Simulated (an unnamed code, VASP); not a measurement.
**Two plane-wave programs on ZrSc3**

```
Zr Sc
1.0
     6.58689    0.00000    0.00000
    -3.29345    5.70442    0.00000
     0.00000    0.00000    5.13489
Zr Sc
2 6
Direct
  0.33333 0.66667 0.25000
  0.66667 0.33333 0.75000
  0.83097 0.66194 0.25000
  0.16903 0.83097 0.75000
  0.33806 0.16903 0.25000
  0.16903 0.33806 0.75000
  0.83097 0.16903 0.25000
  0.66194 0.83097 0.75000
```

Alike in both runs: functional PBE; k mesh 6 × 6 × 8; occupations gaussian, width 0.1 eV; no spin polarisation.

The unnamed code relaxed the structure, and its values are those at the end. VASP's run is a single point on that final structure, the one shown.

|  | VASP | unnamed code |
| --- | --- | --- |
| version | VASP 6.6.1 | unnamed code |
| potentials or method | VASP PAW PBE potentials, release 64 (Zr_sv, Sc_sv) | scalar-relativistic, plane waves, PAW |
| plane-wave cutoff (eV) | 520 | 420 |
| valence electrons in the cell | 90 | 90 |

```tsv
	VASP	unnamed code	unnamed code less VASP
gap on the k mesh at the Fermi level (eV)	none	none	-
pressure (GPa)	0.0	0.0	-0.04
```

A gap of «none» marks a metal or a gap that the smearing closes.

How long it took:

- unnamed code: 92 s of wall time on 1 thread of an Arm Neoverse V1, started by `dft run input.yaml --threads 1 --pin off --max-ram 2560MiB --backend cpu --events-out ev --progress --plain --runs-dir out`.

Each time is that of a single run on a host shared with other jobs, which can slow it. The unnamed code's time covers its whole relaxation, of 4 steps. The unnamed code was a development build. These times show the scale of the cost.
